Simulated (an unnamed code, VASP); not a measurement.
# MgF2: VASP beside the unnamed code

The input POSCAR:

```
MgF2
1.0
    4.4833555148      0.0000000000      0.0000000000
    0.0000000000      4.4833555148      0.0000000000
    0.0000000000      0.0000000000      3.1100508258
Mg F
2 4
Direct
    0.0000000000      0.0000000000      0.0000000000
    0.5000000000      0.5000000000      0.5000000000
    0.3038896615      0.3038896615      0.0000000000
    0.1961103385      0.8038896615      0.5000000000
    0.8038896615      0.1961103385      0.5000000000
    0.6961103385      0.6961103385      0.0000000000
```

INCAR.step1

```
PREC = Accurate ; ENCUT = 660
ISMEAR = 0 ; SIGMA = 0.01
LREAL = F ; LASPH = T
NELM = 120 ; NBANDS = 25
GGA = PE ; ALGO = Normal
EDIFF = 1E-5 ; LWAVE = T
LCHARG = F ; GGA_COMPAT = F
```

The input INCAR.step2:

```
PREC = Accurate ; ENCUT = 660
EDIFF = 1E-6 ; ISMEAR = 0
SIGMA = 0.01 ; LREAL = F
LASPH = T ; NELM = 120
ALGO = Normal ; ISIF = 2
LWAVE = F ; LCHARG = F
METAGGA = R2SCAN ; LMIXTAU = T
NBANDS = 25 ; ISTART = 1
GGA_COMPAT = F
```

File KPOINTS:

```
Automatic mesh
0
Gamma
  6 6 8
```

Input for the unnamed code:

```yaml
crystal:
  lattice:
    - [4.4833555148, 0.0, 0.0]
    - [0.0, 4.4833555148, 0.0]
    - [0.0, 0.0, 3.1100508258]
  atoms:
    - { symbol: Mg, position: [0.0, 0.0, 0.0] }
    - { symbol: Mg, position: [0.5, 0.5, 0.5] }
    - { symbol: F, position: [0.3038896615, 0.3038896615, 0.0] }
    - { symbol: F, position: [0.1961103385, 0.8038896615, 0.5] }
    - { symbol: F, position: [0.8038896615, 0.1961103385, 0.5] }
    - { symbol: F, position: [0.6961103385, 0.6961103385, 0.0] }
kpoints:
  mp_grid: { grid: [6, 6, 8] }
  band_path:
    path:
      - [0.0, 0.0, 0.0]
      - [0.0, 0.5, 0.0]
      - [0.5, 0.5, 0.0]
      - [0.0, 0.0, 0.5]
      - [0.0, 0.5, 0.5]
      - [0.5, 0.5, 0.5]
    npoints: 1
hamiltonian:
  xc: r2scan
scf:
  occupations: { method: fixed }
  n_extra_bands: 5
output:
  forces: true
  stress: true
  eigenvalues: true
```

Change from the starting cell: epitaxial_xy strain -3.0%.

Alike in both runs: task single point; functional r2SCAN; k mesh 6 × 6 × 8; no spin polarisation.

|  | VASP | unnamed code |
| --- | --- | --- |
| version | VASP 6.6.1 | unnamed code |
| potentials or method | VASP PAW PBE potentials, release 64 (Mg, F) | plane waves, PAW |
| plane-wave cutoff (eV) | 660 | 500 |
| occupations | gaussian, width 0.01 eV | fixed |
| valence electrons in the cell | 32 | 48 |

|  | VASP | unnamed code | unnamed code less VASP |
| --- | --- | --- | --- |
| gap on the k mesh at the Fermi level (eV) | 8.24 | 8.28 | +0.036 |
| pressure (GPa) | 2.8 | 4.3 | +1.50 |
| traceless stress, the component that is largest in VASP (GPa) | -4.53 | -4.34 | +0.184 |
| rms of the force components (eV/Å) | 0.005 | 0.000 | -0.0048 |

VASP's potentials were made for PBE, not for r2SCAN. Atom by atom the forces differ by 0.005 eV/Å (rms over components). VASP's potentials hold 32 valence electrons a cell and the unnamed code's 48, so a difference there can come from the potentials and not from the codes.

Run times:

- unnamed code: 5 s of wall time on 2 threads of an AMD EPYC 7R13 (Zen 3), started by `dft run input.yaml --threads 2 --pin off --max-ram 29491MiB --backend cpu --events-out ev --progress --plain --runs-dir out`.

Each run was timed once on a shared host, so it is rough. A run may also have computed things that aren't shown. The unnamed code was a development build. These times show the scale of the cost.
